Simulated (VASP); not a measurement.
**Be2ZnTe2Se: relaxation of cell and atoms with PBE**

The system is Be2ZnTe2Se.

```
Be Zn Te Se
1.0
    -2.17239    2.17239    6.01092
     2.17239   -2.17239    6.01092
     2.17239    2.17239   -6.01092
Be Zn Te Se
2 1 2 1
Direct
  0.75000 0.25000 0.50000
  0.25000 0.75000 0.50000
  0.50000 0.50000 0.00000
  0.36218 0.36218 0.00000
  0.63782 0.63782 0.00000
  0.00000 0.00000 0.00000
```

The cell was generated, and may not be a known phase.

```json
{"Program": "VASP 6.6.1", "Task": "relaxation of cell and atoms", "Functional": "PBE", "Potentials or basis": "VASP PAW PBE potentials, release 64 (Be, Zn, Te, Se)", "Cutoff": "600 eV", "k mesh": "6 × 6 × 6", "Occupations": "gaussian, width 0.1 eV", "Spin": "no spin polarisation", "Dipole correction": "no", "Further INCAR settings": "ALGO = Normal; EDIFF = 1e-06; IBRION = 2; EDIFFG = -0.04; NSW = 90; ISIF = 3"}
```

```yaml
Relaxed_volume: 25.22 Å³/atom
Relaxed_cell: a = 11.082 Å, b = 11.082 Å, c = 11.082 Å, α = 160.52°, β = 160.52°, γ = 27.69°
Space_group_after_relaxing_to_0.1_Å: I4/mmm (No. 139)
Energy_gained_by_relaxing: 4086.1 meV/atom
Ionic_steps: 20
Pressure_after_relaxing: 0.0 GPa
Largest_force_after_relaxing: 0.005 eV/Å
Band_gap_on_the_k_mesh: zero (bands 17 and 18 overlap by 0.72 eV)
```

Forces in eV/Å, atoms in the order of the input:
```
Be   0.000  0.000  0.000
Be   0.000  0.000  0.000
Zn   0.000  0.000  0.000
Te   0.000  0.000 -0.005
Te   0.000  0.000  0.005
Se   0.000  0.000  0.000
```

Stress tensor (GPa, compression positive):
```
0.00 0.00 0.00
0.00 0.00 0.00
0.00 0.00 0.08
```

Step by step:
| step | energy change (eV) | largest force (eV/Å) | pressure (GPa) | volume (Å³) |
| --- | --- | --- | --- | --- |
| 1 | 0.0000 | 45.1528 | 69.41 | 113.47 |
| 2 | -19.8030 | 2.6007 | -12.33 | 245.04 |
| 3 | -21.9843 | 0.5917 | -8.56 | 230.52 |
| 4 | -22.3087 | 0.3279 | -6.68 | 224.78 |
| 5 | -22.3480 | 1.1085 | -4.91 | 219.72 |
| 6 | -22.3027 | 1.4092 | -4.15 | 217.64 |
| 7 | -23.0426 | 2.4513 | -0.95 | 190.12 |
| 8 | -23.2493 | 3.4701 | 3.12 | 170.25 |
| 9 | -23.6881 | 3.0392 | 3.06 | 164.26 |
| 10 | -24.3468 | 0.9348 | 3.47 | 146.96 |
| 11 | -24.4656 | 0.4163 | 0.71 | 153.22 |
| 12 | -24.4796 | 0.1279 | -0.74 | 157.20 |
| 13 | -24.4802 | 0.1737 | -0.55 | 156.54 |
| 14 | -24.4919 | 0.2203 | -0.36 | 155.88 |
| 15 | -24.5014 | 0.3554 | 0.10 | 153.85 |
| 16 | -24.5025 | 0.3244 | -0.02 | 154.34 |
| 17 | -24.5101 | 0.1836 | -0.19 | 153.84 |
| 18 | -24.5141 | 0.0944 | -0.50 | 152.82 |
| 19 | -24.5145 | 0.0317 | -0.42 | 153.06 |
| 20 | -24.5167 | 0.0047 | 0.02 | 151.30 |

Final structure:
```xyz
6
Lattice="-1.8749 1.8749 10.7601 1.8749 -1.8749 10.7601 1.8749 1.8749 -10.7601" Properties=species:S:1:pos:R:3 pbc="T T T"
Be    0.0000    1.8749    5.3800
Be    1.8749    0.0000    5.3800
Zn    0.0000    0.0000   10.7601
Te    0.0000    0.0000    3.7963
Te    0.0000    0.0000   17.7238
Se    0.0000    0.0000    0.0000
```

Levels at points of the mesh, in eV from the Fermi level:
| k point | band 14 | band 15 | band 16 | band 17 | band 18 | band 19 | band 20 | band 21 |
| --- | --- | --- | --- | --- | --- | --- | --- | --- |
| (0.00, 0.00, 0.00) | -1.18 | -0.76 | -0.12 | -0.03 | -0.03 | 2.30 | 2.37 | 3.10 |
| (0.50, 0.00, 0.00) | -0.83 | -0.83 | -0.62 | 0.27 | 2.24 | 3.55 | 3.73 | 3.76 |
| (0.50, 0.50, 0.00) | -3.54 | -3.28 | -3.17 | -1.26 | -0.44 | 2.57 | 2.69 | 3.09 |
| (0.50, 0.50, 0.50) | -1.17 | -1.17 | -0.04 | -0.04 | -0.03 | 2.30 | 2.37 | 3.10 |

Run time: 20 min on 1 thread of Intel(R) Xeon(R) 6975P-C (Granite Rapids), with other jobs on the host, peak memory 0.53 GiB.

Caveat: the volume moved by over 15 % at a fixed basis, so the end points are rough; semilocal functionals underestimate gaps, and a narrow one can read as zero; spin-orbit coupling is left out, which moves the levels of the heavy elements.
